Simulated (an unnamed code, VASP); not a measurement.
## GaCo in VASP and in the unnamed code

Contents of INCAR:

```
SYSTEM = GaCo
PREC     = Accurate       ! precision mode
ENCUT    = 520            ! plane-wave cutoff, eV
EDIFF    = 1E-6           ! SCF threshold, eV
ISMEAR   = 0              ! smearing method
SIGMA    = 0.1            ! smearing width, eV
LREAL    = .False.        ! projectors in reciprocal space
LASPH    = .True.         ! aspherical terms in the spheres
NELM     = 150            ! most SCF steps
ALGO     = Fast           ! electronic algorithm
ISIF     = 2              ! what is computed and relaxed
LWAVE    = .False.        ! write WAVECAR
LCHARG   = .False.        ! write CHGCAR
ISPIN    = 2              ! spin polarisation
MAGMOM   = -0.01 0.18     ! initial moments
LORBIT   = 11             ! projections on sites
LMAXMIX  = 4              ! l up to which the mixer works
GGA      = PE             ! functional
NBANDS   = 22             ! bands
```

Contents of KPOINTS:

```
regular mesh
0
Gamma
  14 14 14
  0 0 0
```

Contents of POSCAR:

```
GaCo
1.0
    2.9102986077      0.0000000000      0.0000000000
    0.0000000000      2.9102986077      0.0000000000
    0.0000000000      0.0000000000      2.9102986077
Ga Co
1 1
Direct
    0.5000000000      0.5000000000      0.5000000000
    0.0000000000      0.0000000000      0.0000000000
```

Input for the unnamed code:

```yaml
crystal:
  lattice:
    - [2.9102986077, 0.0, 0.0]
    - [0.0, 2.9102986077, 0.0]
    - [0.0, 0.0, 2.9102986077]
  atoms:
    - { symbol: Ga, position: [0.5, 0.5, 0.5], spin: -0.01 }
    - { symbol: Co, position: [0.0, 0.0, 0.0], spin: 0.18 }
basis:
  ecutwfc: 420
kpoints:
  mp_grid: { grid: [14, 14, 14] }
hamiltonian:
  xc: pbe
scf:
  occupations: { method: gaussian, width: 0.1 }
output:
  forces: true
  stress: true
  eigenvalues: true
  populations: true
magnetization:
  spin_polarized: true
```

Alike in both runs: task single point; functional PBE; k mesh 14 × 14 × 14; occupations gaussian, width 0.1 eV; collinear spin.

```csv
,VASP,unnamed code
version,VASP 6.6.1,unnamed code
potentials or method,"VASP PAW PBE potentials, release 64 (Ga_d, Co)","scalar-relativistic, plane waves, PAW"
plane-wave cutoff (eV),520,420
valence electrons in the cell,22,30
```

|  | VASP | unnamed code | unnamed code less VASP |
| --- | --- | --- | --- |
| gap on the k mesh at the Fermi level (eV) | none | none | - |
| pressure (GPa) | -4.6 | -4.8 | -0.22 |
| net moment per atom (μB) | 0.06 | 0.07 | +0.005 |
| size of the moment on the site where the two differ most (μB) | 0.14 | 0.15 | +0.015 |

Site moments also hang on the region over which each program counts them. A gap of «none» marks a metal or a gap that the smearing closes. VASP's potentials hold 22 valence electrons a cell and the unnamed code's 30, so a difference there can come from the potentials and not from the codes.

Time and hardware:

|  | VASP | unnamed code |
| --- | --- | --- |
| wall time | not given | 14 s |
| run on | 1 core | 1 thread |
| processor | virtual AMD Turin | not recorded |
| launch command | `mpirun -np 1 vasp_std > vasp.out` | `dft run input.yaml --threads 1 --pin off --max-ram 2560MiB --backend cpu --events-out ev --progress --plain --runs-dir out` |

Each time is that of a single run on a host shared with other jobs, which can slow it. A run may also have computed things that aren't shown. The unnamed code was a development build. These times show the scale of the cost.
